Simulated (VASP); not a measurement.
# Ru36C (a cell with a defect) in VASP: notebook, part 2 of 2

VASP 6.6.1. Earlier steps stand in the parts before.

### 3 Single point, PBE

Input file INCAR:

```
ALGO = Normal
EDIFF = 1E-7
ENCUT = 520
GGA = PE
ISIF = 2
ISMEAR = 1
LASPH = T
LCHARG = F
LREAL = Auto
LUSENCCL = F
LWAVE = F
NBANDS = 278
NELM = 60
PREC = Accurate
SIGMA = 0.1
```

Input file KPOINTS:

```
k-points
0
Gamma
  2 2 2
```

Input file POSCAR:

```
Ru36C
1.0
    8.1680144700      0.0000000900      0.0000000000
   -4.0840073100      7.0737079900      0.0000000000
    0.0000000000      0.0000000000      8.5740128100
Ru C
36 1
Direct
    0.0957768221      0.2147955013      0.1187840878
    0.2145191822      0.0960650740      0.3802831160
    0.1094876014      0.2216540519      0.6264543526
    0.2213692028      0.1097842583      0.8726050282
    0.1096446664      0.5571216766      0.1207865691
    0.2145107031      0.4522592891      0.3802721946
    0.1087103428      0.5580458080      0.6305640083
    0.2213635052      0.4453994537      0.8726109349
    0.1096535349      0.8863315655      0.1207767744
    0.2184480768      0.7761244408      0.3717807539
    0.1087138015      0.8844751825      0.6305717672
    0.2238798080      0.7788317269      0.8749246220
    0.4519708749      0.2147868859      0.1187756424
    0.5568332871      0.1099313205      0.3782811090
    0.4451058517      0.2216483923      0.6264541521
    0.5577598167      0.1089927094      0.8684995620
    0.4519677718      0.5709918978      0.1187890462
    0.5707047091      0.4522487268      0.3802761962
    0.4451009706      0.5572647830      0.6264576503
    0.5569643230      0.4453878154      0.8725994133
    0.4480207317      0.8909093544      0.1272897090
    0.5568467929      0.7807087806      0.3782796989
    0.4426117638      0.8882063100      0.6241206684
    0.5577637770      0.7825730904      0.8684955044
    0.7758386083      0.2187280395      0.1272818831
    0.8860511111      0.1099232395      0.3782731484
    0.7785478274      0.2241448139      0.6241179451
    0.8841850533      0.1089952596      0.8684985102
    0.7804250637      0.5571091284      0.1207611197
    0.8906379397      0.4483173702      0.3717816689
    0.7822763547      0.5580412871      0.6305726415
    0.8879332518      0.4428850998      0.8749226097
    0.7758472223      0.8909118166      0.1272774144
    0.8906509066      0.7761124559      0.3717775559
    0.7785580621      0.8882030281      0.6241201486
    0.8879290465      0.7788454514      0.8749379164
    0.3332447343      0.3335242375      0.2495241437
```

Potentials or basis: VASP PAW PBE potentials, release 64 (Ru_pv, C).

On the command line:

```
cat potpaw_PBE.64/Ru_pv/POTCAR potpaw_PBE.64/C/POTCAR > POTCAR
mpirun -np 1 vasp_std > vasp.out
```

Run time: 9.4 min. Hardware: 1 × NVIDIA H100 80GB with 1 thread of AMD EPYC 7R13 (Zen 3), shared host; peak memory 1.9 GiB.

Results (log left out):

```yaml
Free_energy: -338.4002 eV
Pressure: 5.9 GPa
Largest_force: 0.013 eV/Å
Band_gap_on_the_k_mesh: zero (bands 254 and 255 overlap by 0.30 eV)
```

Forces in eV/Å, atoms in the order of the input:
```
Ru  -0.006 -0.004 -0.008
Ru  -0.001 -0.008  0.008
Ru   0.004  0.000  0.003
Ru  -0.002  0.003 -0.002
Ru   0.002  0.000  0.000
Ru  -0.007  0.004  0.008
Ru  -0.002  0.001 -0.004
Ru   0.004 -0.003 -0.004
Ru  -0.002  0.004  0.002
Ru  -0.001  0.003  0.005
Ru   0.000 -0.002 -0.002
Ru  -0.001  0.001 -0.001
Ru   0.008 -0.004 -0.008
Ru  -0.001  0.001 -0.002
Ru  -0.004  0.002  0.003
Ru   0.001 -0.001  0.000
Ru   0.000  0.008 -0.010
Ru   0.007  0.004  0.009
Ru   0.000 -0.002  0.002
Ru  -0.001  0.000 -0.003
Ru   0.003  0.001 -0.004
Ru   0.002 -0.003 -0.002
Ru  -0.003 -0.001  0.003
Ru   0.000  0.002  0.002
Ru   0.002  0.000 -0.004
Ru   0.006  0.001 -0.001
Ru   0.000  0.000  0.003
Ru  -0.002 -0.001  0.002
Ru  -0.004 -0.001  0.002
Ru  -0.001  0.001  0.005
Ru   0.002  0.002 -0.003
Ru   0.000 -0.002 -0.001
Ru   0.003  0.000 -0.003
Ru  -0.003  0.003  0.005
Ru   0.001 -0.001  0.003
Ru  -0.001 -0.001 -0.002
C   -0.002 -0.005 -0.002
```

Stress tensor (GPa, compression positive):
```
7.25 0.00 0.00
0.00 7.25 0.00
0.00 0.00 3.13
```

Levels at points of the mesh, in eV from the Fermi level:
```csv
k point,band 251,band 252,band 253,band 254,band 255,band 256
"(0.00, 0.00, 0.00)",-0.09,0.13,0.19,0.19,0.21,0.21
"(0.50, 0.00, 0.00)",-0.40,0.03,0.05,0.06,0.14,0.16
"(0.00, 0.50, 0.00)",-0.40,0.03,0.05,0.06,0.14,0.16
"(0.50, 0.50, 0.00)",-0.40,0.03,0.05,0.06,0.14,0.16
"(0.00, 0.00, 0.50)",-0.24,-0.23,-0.23,-0.17,-0.03,-0.03
"(0.50, 0.00, 0.50)",-0.21,-0.18,-0.11,-0.11,-0.11,-0.04
"(0.00, 0.50, 0.50)",-0.21,-0.18,-0.11,-0.11,-0.11,-0.04
"(0.50, 0.50, 0.50)",-0.21,-0.18,-0.11,-0.11,-0.11,-0.04
```

Caveat: the k points lie up to 0.44 Å⁻¹ apart.

### 4 Single point, PBE

Input file INCAR:

```
SYSTEM = Ru36C
PREC = Accurate
ENCUT = 520
EDIFF = 1E-7
ISMEAR = 1
SIGMA = 0.1
LREAL = Auto
LASPH = .True.
NELM = 100
ALGO = Normal
ISIF = 2
LWAVE = .False.
LCHARG = .True.
GGA = PE
LELF = .True.
LVHAR = .True.
NBANDS = 278
LUSENCCL = .False.
```

Input file KPOINTS:

```
Automatic mesh
0
Gamma
  2 2 2
  0 0 0
```

Input file POSCAR:

```
Ru36C
1.0
    8.1680144700      0.0000000900      0.0000000000
   -4.0840073100      7.0737079900      0.0000000000
    0.0000000000      0.0000000000      8.5740128100
Ru C
36 1
Direct
    0.1091980782      0.2219377719      0.1228085406
    0.2143480325      0.0965110493      0.3689726235
    0.0956462695      0.2152479285      0.6305770845
    0.2211075772      0.1099836156      0.8767261219
    0.1085017444      0.5584994455      0.1188563655
    0.2143364194      0.4526098597      0.3689883687
    0.1094903978      0.5575286675      0.6285173721
    0.2212192118      0.4458443838      0.8767649602
    0.1084700827      0.8847560571      0.1187785722
    0.2182273361      0.7764305493      0.3774279409
    0.1095029807      0.8866764078      0.6284936959
    0.2237155681      0.7792295056      0.8744355958
    0.4449448939      0.2220334741      0.1228505279
    0.5565986116      0.1103228959      0.3711177101
    0.4517360945      0.2152275669      0.6306566272
    0.5575598493      0.1092855333      0.8808749377
    0.4451355475      0.5577817130      0.1228276681
    0.5704062929      0.4525630621      0.3689938504
    0.4517636130      0.5713174710      0.6305707864
    0.5569690840      0.4458778839      0.8767184242
    0.4424662001      0.8886199387      0.1252663162
    0.5568146868      0.7811566377      0.3710953168
    0.4477516265      0.8912598553      0.6220428075
    0.5575751313      0.7830195928      0.8807859479
    0.7783219442      0.2245064303      0.1251833912
    0.8858551282      0.1102242164      0.3710170571
    0.7756920743      0.2191837622      0.6220677667
    0.8839815118      0.1093986240      0.8807392953
    0.7820842651      0.5584369520      0.1187595613
    0.8904438679      0.4486373942      0.3774230424
    0.7802210481      0.5574394554      0.6284603393
    0.8876630851      0.4432751429      0.8743916257
    0.7784089095      0.8886216308      0.1251281079
    0.8903899408      0.7765683751      0.3775486545
    0.7756781240      0.8913647466      0.6221776335
    0.8878110948      0.7790840289      0.8743019361
    0.3330273069      0.3338906516      0.4997979470
```

Potentials or basis: VASP PAW PBE potentials, release 64 (Ru_pv, C).

On the command line:

```
cat potpaw_PBE.64/Ru_pv/POTCAR potpaw_PBE.64/C/POTCAR > POTCAR
mpirun -np 1 vasp_std > vasp.out
```

OUTCAR:

```text
SYSTEM = Ru36C
   PREC = Accurate
   ENCUT = 520
   EDIFF = 1E-7
   ISMEAR = 1
   LREAL = Auto
   LASPH = .True.
   NELM = 100
   ISIF = 2
   GGA = PE

 ion  position               nearest neighbor table
   1  0.109  0.222  0.123-  28 2.62   8 2.64   4 2.64  26 2.65   2 2.67   6 2.67  33 2.71  25 2.71
                            13 2.74  17 2.74   9 2.75   5 2.75
   2  0.214  0.097  0.369-  37 2.02   9 2.62  34 2.63  10 2.63  13 2.67   1 2.67  11 2.67  14 2.74
                            26 2.74   3 2.80  15 2.80  18 2.91   6 2.91
   3  0.096  0.215  0.631-  37 2.02  28 2.62  27 2.63  35 2.63   8 2.67   4 2.67  26 2.67   7 2.74
                            11 2.74   6 2.80   2 2.80  19 2.91  15 2.91
   4  0.221  0.110  0.877-   9 2.62   1 2.64  13 2.64  11 2.65  15 2.67   3 2.67  12 2.71  36 2.71
                             8 2.74  20 2.74  16 2.75  28 2.75
   5  0.109  0.558  0.119-  12 2.61  32 2.61   6 2.62   8 2.62   9 2.66  29 2.67  10 2.70  30 2.70
                            21 2.71  25 2.71   1 2.75  17 2.75
   6  0.214  0.453  0.369-  37 2.02   5 2.62  10 2.63  30 2.63   1 2.67  17 2.67   7 2.67  26 2.74
                            22 2.74   3 2.80  19 2.80  18 2.91   2 2.91
   7  0.109  0.558  0.629-  12 2.63  32 2.63   8 2.65  10 2.65  30 2.65   6 2.67  11 2.69  31 2.69
                             3 2.74  19 2.74  23 2.75  27 2.75
[... 2454 lines left out ...]
    265      13.3030     -0.00035
    266      13.3542     -0.00002
 [bands above 266 left out]

------------------------ aborting loop because EDIFF is reached ----------------------------------------

  FORCE on cell =-STRESS in cart. coord.  units (eV):
  Direction    XX          YY          ZZ          XY          YZ          ZX
  --------------------------------------------------------------------------------------
  -------------------------------------------------------------------------------------
  Total       22.4135527     22.4248270      9.6706278      0.0016365     -0.0019073     -0.0086468
  in kB       72.4892367     72.5256996     31.2764531      0.0052926     -0.0061684     -0.0279653
  external PRESSURE =      58.7637965 kB  Pullay stress =       0.0000000 kB

 VOLUME and BASIS-vectors are now :
 -----------------------------------------------------------------------------
  energy-cutoff  :      520.00
  volume of cell :      495.39
      direct lattice vectors                 reciprocal lattice vectors
     8.168014470  0.000000090  0.000000000     0.122428774  0.070684287 -0.000000000
    -4.084007310  7.073707990  0.000000000    -0.000000002  0.141368571  0.000000000
     0.000000000  0.000000000  8.574012810     0.000000000 -0.000000000  0.116631503

 POSITION                                       TOTAL-FORCE (eV/Angst)
 -----------------------------------------------------------------------------------
     -0.01446      1.56992      1.05296         0.009665      0.007061     -0.004010
      1.35665      0.68269      3.16358         0.001104     -0.017003     -0.003871
     -0.09783      1.52260      5.40658        -0.009033     -0.009970      0.008500
      1.35684      0.77799      7.51706        -0.004743      0.016713      0.005889
     -1.39467      3.95066      1.01908         0.004765     -0.007539     -0.008779
     -0.09776      3.20163      3.16371        -0.004665      0.004638     -0.008102
[... 29 lines left out ...]
      4.06987      5.51101      7.49628        -0.013351      0.010963      0.006006
      1.35656      2.36184      4.28527         0.001677     -0.005509     -0.000872
 -----------------------------------------------------------------------------------
    total drift:                                0.008013      0.010958     -0.000145

  FREE ENERGIE OF THE ION-ELECTRON SYSTEM (eV)
  ---------------------------------------------------
  free  energy   TOTEN  =      -338.4001068136 eV

  energy  without entropy=     -338.3976144228  energy(sigma->0) =     -338.39927602
```

OSZICAR:

```text
N       E                     dE             d eps       ncg     rms          rms(c)
DAV:   1     0.713610617052E+04    0.71361E+04   -0.30481E+05  4520   0.205E+03
DAV:   2     0.524633803202E+02   -0.70836E+04   -0.69818E+04  4454   0.655E+02
DAV:   3    -0.335562643095E+03   -0.38803E+03   -0.36968E+03  6222   0.132E+02
DAV:   4    -0.363372525087E+03   -0.27810E+02   -0.26797E+02  5448   0.250E+01
[... 15 lines left out ...]
DAV:  20    -0.338400111009E+03    0.81021E-07   -0.13936E-05  5992   0.126E-02    0.444E-03
DAV:  21    -0.338400109596E+03    0.14133E-05   -0.22259E-06  5264   0.594E-03    0.432E-03
DAV:  22    -0.338400107050E+03    0.25459E-05   -0.91750E-07  5032   0.379E-03    0.135E-03
DAV:  23    -0.338400106865E+03    0.18503E-06    0.40695E-08  2776   0.149E-03    0.798E-04
DAV:  24    -0.338400106814E+03    0.51708E-07    0.51130E-08  2584   0.858E-04
   1 F= -.33840011E+03 E0= -.33839928E+03  d E =-.249239E-02
```

Run time: 9.7 min. Hardware: 1 × NVIDIA H100 80GB with 1 thread of AMD EPYC 7R13 (Zen 3), shared host; peak memory 1.9 GiB.

Results:

```
Free energy            : -338.4001 eV
Pressure               : 5.9 GPa
Largest force          : 0.021 eV/Å
Band gap on the k mesh : zero (bands 254 and 255 overlap by 0.30 eV)
```

Forces on the atoms (eV/Å):
```
Ru   0.010  0.007 -0.004
Ru   0.001 -0.017 -0.004
Ru  -0.009 -0.010  0.009
Ru  -0.005  0.017  0.006
Ru   0.005 -0.008 -0.009
Ru  -0.005  0.005 -0.008
Ru  -0.002 -0.002 -0.002
Ru   0.003 -0.008  0.006
Ru   0.000  0.005  0.002
Ru  -0.002  0.009  0.005
Ru  -0.004  0.006 -0.003
Ru  -0.001 -0.003 -0.001
Ru  -0.009  0.002 -0.005
Ru   0.004  0.001 -0.004
Ru   0.014 -0.009 -0.001
Ru  -0.003  0.006 -0.008
Ru  -0.012 -0.011 -0.002
Ru   0.017  0.009 -0.006
Ru   0.000  0.015  0.009
Ru  -0.015 -0.009  0.003
Ru  -0.004 -0.005 -0.004
Ru  -0.008 -0.007 -0.002
Ru   0.006  0.002  0.001
Ru   0.003 -0.004  0.001
Ru   0.006  0.001  0.000
Ru   0.000  0.009  0.006
Ru   0.000 -0.005  0.000
Ru   0.003  0.001  0.006
Ru   0.003  0.000  0.005
Ru  -0.005  0.004  0.006
Ru  -0.002  0.003 -0.001
Ru   0.012 -0.002  0.001
Ru   0.001 -0.001  0.000
Ru   0.003 -0.003 -0.001
Ru   0.005 -0.004 -0.005
Ru  -0.013  0.011  0.006
C    0.002 -0.006 -0.001
```

Levels at points of the mesh, in eV from the Fermi level:
```tsv
k point	band 251	band 252	band 253	band 254	band 255	band 256
(0.00, 0.00, 0.00)	-0.09	0.13	0.19	0.19	0.21	0.21
(0.50, 0.00, 0.00)	-0.40	0.03	0.05	0.07	0.14	0.16
(0.00, 0.50, 0.00)	-0.40	0.03	0.05	0.07	0.15	0.16
(0.50, 0.50, 0.00)	-0.40	0.03	0.05	0.06	0.14	0.16
(0.00, 0.00, 0.50)	-0.24	-0.23	-0.23	-0.17	-0.03	-0.03
(0.50, 0.00, 0.50)	-0.21	-0.18	-0.11	-0.11	-0.11	-0.04
(0.00, 0.50, 0.50)	-0.21	-0.18	-0.12	-0.11	-0.11	-0.04
(0.50, 0.50, 0.50)	-0.21	-0.18	-0.11	-0.11	-0.11	-0.04
```

Caveat: the k points lie up to 0.44 Å⁻¹ apart.

### 5 Single point, PBE

Input file INCAR:

```
SYSTEM = Ru36C
ALGO = Normal
EDIFF = 1E-7
ENCUT = 520
GGA = PE
ISIF = 2
ISMEAR = 1
LASPH = .True.
LCHARG = .False.
LREAL = Auto
LUSENCCL = .False.
LWAVE = .False.
NBANDS = 278
NELM = 80
PREC = Accurate
SIGMA = 0.1
```

Input file KPOINTS:

```
k-points
0
Gamma
  2 2 2
  0 0 0
```

Input file POSCAR:

```
Ru36C
1.0
    8.1680144700      0.0000000900      0.0000000000
   -4.0840073100      7.0737079900      0.0000000000
    0.0000000000      0.0000000000      8.5740128100
Ru C
36 1
Direct
    0.0955920114      0.2151754064      0.1216930769
    0.2143343667      0.0964450302      0.3831921030
    0.1093027056      0.2220339025      0.6293634171
    0.2211843739      0.1101641432      0.8755140873
    0.1094598795      0.5575016661      0.1236956398
    0.2143259014      0.4526392643      0.3831812563
    0.1085255201      0.5584257925      0.6334730447
    0.2211787391      0.4457793543      0.8755199189
    0.1094687230      0.8867114672      0.1236858427
    0.2182632539      0.7765043437      0.3746897831
    0.1085290594      0.8848551565      0.6334807424
    0.2236950311      0.7792116932      0.8778336546
    0.4517860135      0.2151667784      0.1216846794
    0.5566485205      0.1103113036      0.3811901233
    0.4449209759      0.2220282435      0.6293631838
    0.5575749873      0.1093726163      0.8714085418
    0.4517829203      0.5713717565      0.1216980920
    0.5705198934      0.4526286572      0.3831852218
    0.4449162222      0.5576447269      0.6293666827
    0.5567794717      0.4457677578      0.8755084890
    0.4478358684      0.8912892600      0.1301987791
    0.5566619317      0.7810886395      0.3811887237
    0.4424269728      0.8885862929      0.6270297373
    0.5575789349      0.7829530082      0.8714045763
    0.7756538202      0.2191079887      0.1301909648
    0.8858662890      0.1103031001      0.3811821923
    0.7783630871      0.2245248082      0.6270269382
    0.8840002630      0.1093751568      0.8714074921
    0.7802402266      0.5574890758      0.1236700975
    0.8904531475      0.4486973345      0.3746907161
    0.7820916003      0.5584212601      0.6334816754
    0.8877484707      0.4432649644      0.8778316719
    0.7756624638      0.8912918004      0.1301864162
    0.8904660163      0.7764923188      0.3746866340
    0.7783732589      0.8885828958      0.6270291542
    0.8877442916      0.7792253975      0.8778469506
    0.3330599251      0.3339042230      0.2524331428
```

On the command line:

```
cat potpaw_PBE.64/Ru_pv/POTCAR potpaw_PBE.64/C/POTCAR > POTCAR
mpirun -np 1 vasp_std > vasp.out
```

It took 9.3 min on 1 × NVIDIA H100 80GB with 1 thread of AMD EPYC 7R13 (Zen 3), shared host; peak memory 1.9 GiB.

The run converged. Its results:

- Free energy: -338.4003 eV
- Pressure: 5.9 GPa
- Largest force: 0.014 eV/Å
- Band gap on the k mesh: zero (bands 254 and 255 overlap by 0.30 eV)

Forces in eV/Å, atoms in the order of the input:
```
Ru  -0.009 -0.004 -0.008
Ru  -0.001 -0.008  0.008
Ru   0.004  0.000  0.001
Ru   0.000  0.003 -0.003
Ru   0.002  0.000  0.001
Ru  -0.007  0.003  0.009
Ru  -0.001  0.000 -0.002
Ru   0.003 -0.003 -0.005
Ru  -0.001  0.006  0.001
Ru  -0.002  0.002  0.004
Ru   0.000 -0.003 -0.004
Ru  -0.002  0.001 -0.001
Ru   0.007 -0.003 -0.006
Ru  -0.003  0.001  0.000
Ru  -0.003  0.001  0.004
Ru   0.004 -0.001  0.003
Ru   0.000  0.010 -0.010
Ru   0.008  0.005  0.007
Ru   0.001 -0.004  0.004
Ru   0.000  0.000 -0.003
Ru   0.002  0.001 -0.005
Ru  -0.001 -0.004 -0.001
Ru  -0.003 -0.001  0.002
Ru   0.003  0.002  0.002
Ru   0.001  0.000 -0.004
Ru   0.003  0.002 -0.001
Ru   0.001  0.000  0.002
Ru   0.001 -0.001  0.002
Ru  -0.005  0.001  0.001
Ru  -0.002  0.001  0.003
Ru   0.003  0.001 -0.004
Ru   0.000 -0.003  0.000
Ru   0.001  0.000 -0.004
Ru  -0.003  0.003  0.004
Ru   0.002  0.001  0.003
Ru   0.000  0.001 -0.005
C   -0.003 -0.009  0.004
```

Stress tensor (GPa, compression positive):
```
7.25 0.00 0.00
0.00 7.26 0.00
0.00 0.00 3.13
```

Levels at points of the mesh, in eV from the Fermi level:
```tsv
k point	band 250	band 251	band 252	band 253	band 254	band 255	band 256	band 257
(0.00, 0.00, 0.00)	-0.09	-0.09	0.13	0.19	0.19	0.21	0.21	0.22
(0.50, 0.00, 0.00)	-0.55	-0.40	0.03	0.05	0.06	0.14	0.16	0.18
(0.00, 0.50, 0.00)	-0.55	-0.40	0.03	0.05	0.06	0.14	0.16	0.18
(0.50, 0.50, 0.00)	-0.55	-0.40	0.03	0.05	0.06	0.14	0.16	0.18
(0.00, 0.00, 0.50)	-0.24	-0.24	-0.23	-0.23	-0.17	-0.03	-0.03	-0.01
(0.50, 0.00, 0.50)	-0.23	-0.21	-0.18	-0.11	-0.11	-0.11	-0.04	0.02
(0.00, 0.50, 0.50)	-0.23	-0.21	-0.18	-0.11	-0.11	-0.11	-0.04	0.02
(0.50, 0.50, 0.50)	-0.23	-0.21	-0.18	-0.11	-0.11	-0.11	-0.04	0.02
```

Caveat: the k points lie up to 0.44 Å⁻¹ apart.
